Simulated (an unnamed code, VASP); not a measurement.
TiO2: VASP beside the unnamed code

```xyz
6
Lattice="-1.8921 1.8921 4.7573 1.8921 -1.8921 4.7573 1.8921 1.8921 -4.7573" Properties=species:S:1:pos:R:3 pbc="T T T"
Ti    0.0000    0.0000    0.0000
Ti    0.0000    1.8921    2.3786
O     0.0000    0.0000    1.9800
O     0.0000    1.8921    4.3586
O     0.0000    1.8921    0.3987
O     0.0000    0.0000    7.5346
```

Alike in both runs: task relaxation of cell and atoms; functional PBEsol; k mesh 10 × 10 × 10; no spin polarisation.

|  | VASP | unnamed code |
| --- | --- | --- |
| version | VASP 6.6.1 | unnamed code |
| potentials or method | VASP PAW PBE potentials, release 64 (Ti_sv, O), cutoff 600 eV | plane waves, PAW |
| occupations | methfessel-paxton of order 1, width 0.1 eV | cold |
| valence electrons in the cell | 48 | 48 |

VASP gave:

```
relaxed volume (Å³/atom)                                                      : 11.34
relaxed length of the cell vector where the two differ most in proportion (Å) : 5.474
```

Q: What did the unnamed code give for the same quantities?

A: Relaxed volume (Å³/atom): 11.31; relaxed length of the cell vector where the two differ most in proportion (Å): 5.469.

VASP's potentials were made for PBE, not for PBEsol.
